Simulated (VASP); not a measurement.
# Mo30Ru (a cell with a defect) in VASP: notebook, part 2 of 2

VASP 6.6.1. The steps go on from the part before.

**4. Single point, PBE**

The input, INCAR:

```
SYSTEM = Mo30Ru
PREC = Accurate
ENCUT = 400
EDIFF = 1E-6
ISMEAR = 1
SIGMA = 0.1
LREAL = Auto
LASPH = .TRUE.
NELM = 120
ALGO = Normal
ISIF = 2
LWAVE = .FALSE.
LCHARG = .TRUE.
GGA = PE
LELF = .TRUE.
LVHAR = .TRUE.
NBANDS = 238
GGA_COMPAT = .FALSE.
```

The input, KPOINTS:

```
Automatic mesh
0
G
  1 1 1
  0 0 0
```

The input, POSCAR:

```
Mo30Ru
1.0
    0.0000000000      6.3226243300      6.3226243300
    6.3226243300      0.0000000000      6.3226243300
    6.3226243300      6.3226243300      0.0000000000
Mo Ru
30 1
Direct
   -0.0024052512     -0.0009805264     -0.0012038514
    0.1259756959      0.1272705696      0.1273672067
    0.2518099949      0.2531848986      0.2531820517
    0.0001835472      0.0015378899      0.5037657361
    0.1260777896      0.1274968206      0.6215725140
    0.2490903172      0.2504457670      0.7477421168
    0.3767414250      0.3781546040      0.8671384245
   -0.0000587572      0.5035915996      0.0016633125
    0.1263734738      0.6213486355      0.1274821906
    0.2484799694      0.7479965997      0.2504520935
    0.3771705190      0.8673109794      0.3783189345
    0.0042903071      0.4980746658      0.4984781375
    0.1201939195      0.6249588452      0.6248149176
    0.2494792380      0.7508125190      0.7511566799
    0.3714560406      0.8773301576      0.8772153319
    0.5022660424      0.0012875192      0.0016501850
    0.6199735735      0.1277624540      0.1274388542
    0.7466233566      0.2498611206      0.2504806418
    0.8658958234      0.3785265224      0.3782691925
    0.4967657947      0.0055349643      0.4985267723
    0.6235300872      0.1215799737      0.6247974407
    0.7494268602      0.2508264634      0.7511335882
    0.8759687767      0.3728525335      0.8772274313
    0.4967447591      0.4981081171      0.0064809323
    0.6235436892      0.6249432662      0.1215350557
    0.7497281592      0.7510864559      0.2508435449
    0.8757259187      0.8770938633      0.3727865008
    0.6227750210      0.6240390531      0.6245881922
    0.7511136598      0.7524842932      0.7525858333
    0.8754299182      0.8768011842      0.8769821218
    0.4701590423      0.4715299920      0.4711945301
```

Potentials or basis: VASP PAW PBE potentials, release 64 (Mo_sv, Ru_pv).

On the command line:

```bash
$ cat potpaw_PBE.64/Mo_sv/POTCAR potpaw_PBE.64/Ru_pv/POTCAR > POTCAR
$ mpirun -np 1 vasp_gam > vasp.out
```

OUTCAR:

```text
SYSTEM = Mo30Ru
   PREC = Accurate
   ENCUT = 400
   EDIFF = 1E-6
   ISMEAR = 1
   LREAL = Auto
   LASPH = .TRUE.
   NELM = 120
   ISIF = 2
   GGA = PE

 ion  position               nearest neighbor table
   1  0.998  0.999  0.999-  30 2.67  23 2.73  15 2.73  27 2.73   5 2.75  17 2.76   9 2.76   2 2.81
                            26 3.13  22 3.14  14 3.14  18 3.18  10 3.18   6 3.18
   2  0.126  0.127  0.127-  16 2.75   8 2.75   4 2.75   3 2.76  10 2.77  18 2.77   6 2.77   1 2.81
                            15 3.16  23 3.16  27 3.16   7 3.17  11 3.18  19 3.18
   3  0.252  0.253  0.253-   9 2.69  17 2.69   5 2.69   2 2.76  11 2.82  19 2.82   7 2.82  24 3.10
                            12 3.10  20 3.10   4 3.18   8 3.18  16 3.18
   4  0.000  0.002  0.504-   5 2.70  30 2.72   2 2.75  13 2.75  21 2.75  11 2.75  19 2.75  27 2.77
                            22 3.14  14 3.14  29 3.15   3 3.18  18 3.20  10 3.20
   5  0.126  0.127  0.622-   3 2.69   4 2.70  12 2.71  20 2.71   6 2.72  22 2.75  14 2.75   1 2.75
                            23 3.17  15 3.17  30 3.17  11 3.18  19 3.18
   6  0.249  0.250  0.748-   5 2.72  15 2.72  23 2.72  21 2.73  13 2.73   7 2.74   2 2.77  31 2.84
                            12 3.12  20 3.12   1 3.18   8 3.21  16 3.21
   7  0.377  0.378  0.867-  14 2.72  22 2.72   6 2.74   8 2.75  16 2.75  24 2.77   3 2.82  31 2.95
                            28 3.11  13 3.15  21 3.16   2 3.17  17 3.18   9 3.18
   8  1.000  0.504  0.002-   9 2.70  30 2.72   2 2.75  25 2.75  19 2.75   7 2.75  13 2.75  23 2.77
                            26 3.14  14 3.14  29 3.15   3 3.18  18 3.21   6 3.21
   9  0.126  0.621  0.127-   3 2.69   8 2.70  24 2.70  12 2.71  10 2.71  14 2.75  26 2.75   1 2.76
[... 29 lines left out ...]
  24  0.497  0.498  0.006-  25 2.69  17 2.70   9 2.70  15 2.77  23 2.77   7 2.77  28 2.79   3 3.10
                            10 3.12  18 3.12  14 3.18  22 3.18  29 3.22
  25  0.624  0.625  0.122-  31 2.62  24 2.69  29 2.69  10 2.74  18 2.74  16 2.75   8 2.75  26 2.79
                            23 3.14  15 3.14  19 3.16  11 3.16  30 3.19
  26  0.750  0.751  0.251-  11 2.72  19 2.72  28 2.73  30 2.73  27 2.73   9 2.75  17 2.75  25 2.79
                             1 3.13  16 3.14   8 3.14  20 3.17  12 3.18
  27  0.876  0.877  0.373-  10 2.72  18 2.72  26 2.73   1 2.73  20 2.77  12 2.77  29 2.77   4 2.77
                            13 3.14  21 3.14   2 3.16   9 3.17  17 3.17  28 3.20
  28  0.623  0.624  0.625-  22 2.72  14 2.73  26 2.73  20 2.79  12 2.79  24 2.79  29 2.81  19 3.11
                            11 3.11   7 3.11  23 3.20  15 3.20  27 3.20  31 3.35
  29  0.751  0.752  0.753-  25 2.69  13 2.70  21 2.70  30 2.72  23 2.77  15 2.77  27 2.77  28 2.81
                            16 3.15   8 3.15   4 3.15  20 3.21  12 3.22  24 3.22
[... 217 lines left out ...]
  ext. energy  EPLUGINS =         0.00000000
  ---------------------------------------------------
  free energy    TOTEN  =      -346.65422392 eV

  energy without entropy =     -346.59801107  energy(sigma->0) =     -346.63548630

 E-fermi :  11.8145     XC(G=0): -13.0914

 val. band max:       11.8110374874   @ k =   0.0000   0.0000   0.0000
 cond. band min:      11.8180110189   @ k =   0.0000   0.0000   0.0000
 fundamental gap:      0.0069735316
 Fermi energy:        11.8145242125

 k-point     1 :       0.0000    0.0000    0.0000
  band No.  band energies     occupation
      1     -49.3339      2.00000
      2     -49.2352      2.00000
      3     -49.1632      2.00000
      4     -49.1606      2.00000
      5     -49.1561      2.00000
      6     -49.1505      2.00000
[... 221 lines left out ...]
    228      13.3517     -0.00000
    229      13.3543     -0.00000
 [bands above 229 left out]

------------------------ aborting loop because EDIFF is reached ----------------------------------------

  FORCE on cell =-STRESS in cart. coord.  units (eV):
  Direction    XX          YY          ZZ          XY          YZ          ZX
  --------------------------------------------------------------------------------------
  -------------------------------------------------------------------------------------
  Total      -42.9293650    -42.9459418    -42.7960962     -0.5458567     -0.5372561     -0.5320301
  in kB     -136.0639004   -136.1164403   -135.6415073     -1.7300835     -1.7028243     -1.6862605
  external PRESSURE =    -135.9406160 kB  Pullay stress =       0.0000000 kB

 VOLUME and BASIS-vectors are now :
 -----------------------------------------------------------------------------
  energy-cutoff  :      400.00
  volume of cell :      505.50
      direct lattice vectors                 reciprocal lattice vectors
     0.000000000  6.322624330  6.322624330    -0.079081086  0.079081086  0.079081086
     6.322624330  0.000000000  6.322624330     0.079081086 -0.079081086  0.079081086
     6.322624330  6.322624330  0.000000000     0.079081086  0.079081086 -0.079081086

 POSITION                                       TOTAL-FORCE (eV/Angst)
 -----------------------------------------------------------------------------------
     12.63144     12.62243     12.62384        -0.062990     -0.059726     -0.066533
      1.60998      1.60179      1.60118         0.016727      0.011677      0.009982
      3.20157      3.19288      3.19289         0.136257      0.137225      0.140226
      3.19484      3.18628      0.01088        -0.019604     -0.020271      0.093089
      4.73608      4.72711      1.60326        -0.054616     -0.051527     -0.016206
      6.31117      6.30260      3.15838        -0.095038     -0.094542      0.093624
[... 23 lines left out ...]
     11.08851     11.07984     11.07870        -0.039932     -0.038217     -0.041248
      5.96049      5.95182      5.95395         1.376224      1.371933      1.384703
 -----------------------------------------------------------------------------------
    total drift:                                0.001249     -0.000365     -0.000308

  FREE ENERGIE OF THE ION-ELECTRON SYSTEM (eV)
  ---------------------------------------------------
  free  energy   TOTEN  =      -346.6542239196 eV

  energy  without entropy=     -346.5980110657  energy(sigma->0) =     -346.63548630
```

OSZICAR:

```text
N       E                     dE             d eps       ncg     rms          rms(c)
DAV:   1     0.776152211491E+04    0.77615E+04   -0.25279E+05   484   0.169E+03
DAV:   2     0.296007601301E+03   -0.74655E+04   -0.73109E+04   538   0.637E+02
DAV:   3    -0.320555581897E+03   -0.61656E+03   -0.59170E+03   626   0.165E+02
[... 11 lines left out ...]
DAV:  15    -0.346654273162E+03    0.14585E-03   -0.73180E-04   584   0.796E-02    0.770E-02
DAV:  16    -0.346654232364E+03    0.40798E-04   -0.18483E-04   592   0.420E-02    0.356E-02
DAV:  17    -0.346654225342E+03    0.70223E-05   -0.60551E-05   584   0.211E-02    0.121E-02
DAV:  18    -0.346654224206E+03    0.11359E-05   -0.13310E-05   472   0.110E-02    0.689E-03
DAV:  19    -0.346654223920E+03    0.28642E-06   -0.29386E-06   368   0.575E-03
   1 F= -.34665422E+03 E0= -.34663549E+03  d E =-.562129E-01
```

stdout:

```text
POSCAR found type information on POSCAR MoRu
 POSCAR found :  2 types and      31 ions
 scaLAPACK will be used
 LDA part: xc-table for (Slater+PW92), standard interpolation
 POSCAR, INCAR and KPOINTS ok, starting setup
 FFT: planning ... GRIDC
 FFT: planning ... GRID_SOFT
 FFT: planning ... GRID
 WAVECAR not read
 entering main loop
```

Wall time 9.3 min (1 thread of Intel Xeon 8259CL, shared host); peak memory 0.48 GiB.

Results:

```
Free energy   : -346.6542 eV
Pressure      : -13.6 GPa
Largest force : 2.386 eV/Å
```

Forces on the atoms (eV/Å):
```
Mo  -0.063 -0.060 -0.067
Mo   0.017  0.012  0.010
Mo   0.136  0.137  0.140
Mo  -0.020 -0.020  0.093
Mo  -0.055 -0.052 -0.016
Mo  -0.095 -0.095  0.094
Mo  -0.009 -0.007 -0.305
Mo  -0.018  0.094 -0.010
Mo  -0.042 -0.030 -0.061
Mo  -0.089  0.111 -0.076
Mo  -0.017 -0.327 -0.026
Mo   0.236 -0.135 -0.129
Mo  -0.234 -0.160 -0.173
Mo   0.040 -0.068 -0.063
Mo  -0.090 -0.009 -0.020
Mo   0.099 -0.020 -0.012
Mo  -0.028 -0.038 -0.061
Mo   0.109 -0.092 -0.079
Mo  -0.327 -0.012 -0.023
Mo  -0.135  0.230 -0.128
Mo  -0.162 -0.229 -0.171
Mo  -0.066  0.039 -0.060
Mo  -0.010 -0.090 -0.021
Mo  -0.143 -0.141  0.242
Mo  -0.166 -0.163 -0.243
Mo  -0.063 -0.063  0.033
Mo  -0.003 -0.004 -0.080
Mo  -0.178 -0.181 -0.179
Mo   0.038  0.039  0.048
Mo  -0.040 -0.038 -0.041
Ru   1.376  1.372  1.385
```

Caveat: the k points lie up to 0.86 Å⁻¹ apart.

**5. Single point, PBE**

The input, INCAR:

```
  PREC = Accurate
  ENCUT = 400
  EDIFF = 1E-6
  ISMEAR = 1
  SIGMA = 0.1
  LREAL = Auto
  LASPH = True
  NELM = 120
  ALGO = Normal
  ISIF = 2
  LWAVE = False
  LCHARG = True
  GGA = PE
  LELF = True
  LVHAR = True
  NBANDS = 238
  GGA_COMPAT = False
```

The input, KPOINTS:

```
regular mesh
0
Gamma
  1 1 1
```

The input, POSCAR:

```
Mo30Ru
1.0
    0.0000000000      6.3226243300      6.3226243300
    6.3226243300      0.0000000000      6.3226243300
    6.3226243300      6.3226243300      0.0000000000
Mo Ru
30 1
Direct
   -0.0010707579      0.0002908602      0.0003908187
    0.1228020138      0.1241766012      0.1242727638
    0.2461301540      0.2475088537      0.2475944194
   -0.0033402269     -0.0019893638      0.5045558353
    0.1257787049      0.1271442771      0.6248621290
    0.2527305778      0.2540996295      0.7418395045
    0.3743082582      0.3756719324      0.8772590637
   -0.0033543034      0.5044758052     -0.0019004767
    0.1257742764      0.6247844714      0.1272393326
    0.2527379323      0.7417298190      0.2541991926
    0.3743282657      0.8771542813      0.3757531487
    0.0119943074      0.4955420940      0.4956433178
    0.1233057603      0.6243102221      0.6243949971
    0.2483099451      0.7515410140      0.7516335389
    0.3729630098      0.8761733595      0.8762658844
    0.5031069116     -0.0019914199     -0.0019012675
    0.6234224579      0.1271487848      0.1272324525
    0.7403735784      0.2541066678      0.2542066263
    0.8757912397      0.3756835573      0.3757659598
    0.4941720142      0.0133564791      0.4956452948
    0.6229372163      0.1246691182      0.6243937318
    0.7501715668      0.2496768616      0.7516266588
    0.8748117413      0.3743203576      0.8762666752
    0.4941981109      0.4955613107      0.0134126267
    0.6229455198      0.6243004952      0.1247425845
    0.7501677709      0.7515404604      0.2497678049
    0.8747960042      0.8761807140      0.3744205533
    0.6271813401      0.6285412184      0.6286263097
    0.7486634905      0.7500230525      0.7500999193
    0.8751775705      0.8765477294      0.8766269686
    0.5038372255      0.5052230424      0.5053218938
```

On the command line:

```bash
$ cat potpaw_PBE.64/Mo_sv/POTCAR potpaw_PBE.64/Ru_pv/POTCAR > POTCAR
$ mpirun -np 1 vasp_gam > vasp.out
```

Run time: 9.4 min. Hardware: 1 thread of Intel Xeon 8259CL, shared host; peak memory 0.48 GiB.

The run converged. Its results:

* Free energy: -347.4440 eV
* Pressure: -14.1 GPa
* Largest force: 0.020 eV/Å

Forces on the atoms (eV/Å):
```
Mo   0.002  0.002  0.002
Mo  -0.001  0.000 -0.001
Mo   0.009  0.010  0.010
Mo  -0.004 -0.005  0.004
Mo   0.001  0.001 -0.003
Mo  -0.007 -0.006  0.008
Mo  -0.003 -0.004  0.010
Mo  -0.004  0.005 -0.004
Mo  -0.001 -0.003  0.000
Mo  -0.007  0.008 -0.006
Mo  -0.002  0.009 -0.005
Mo  -0.006  0.005  0.006
Mo   0.002  0.006  0.006
Mo  -0.006  0.001  0.001
Mo   0.000  0.000  0.001
Mo   0.005 -0.003 -0.003
Mo  -0.003 -0.001 -0.001
Mo   0.008 -0.008 -0.007
Mo   0.010 -0.003 -0.004
Mo   0.005 -0.006  0.008
Mo   0.007  0.002  0.007
Mo   0.001 -0.005  0.001
Mo   0.001  0.000  0.001
Mo   0.007  0.008 -0.007
Mo   0.008  0.007  0.002
Mo   0.001  0.001 -0.004
Mo   0.000  0.001  0.001
Mo  -0.007 -0.007 -0.007
Mo  -0.001 -0.002 -0.002
Mo  -0.001 -0.001 -0.002
Ru  -0.013 -0.011 -0.011
```

Stress tensor (GPa, compression positive):
```
-14.07   0.47   0.47
  0.47 -14.07   0.47
  0.47   0.47 -14.07
```

Levels at points of the mesh, in eV from the Fermi level:
```csv
k point,band 213,band 214,band 215,band 216,band 217,band 218,band 219,band 220,band 221,band 222
"(0.00, 0.00, 0.00)",-0.79,-0.75,-0.72,-0.72,-0.18,0.09,0.09,0.51,0.51,0.56
```

Caveat: the k points lie up to 0.86 Å⁻¹ apart.
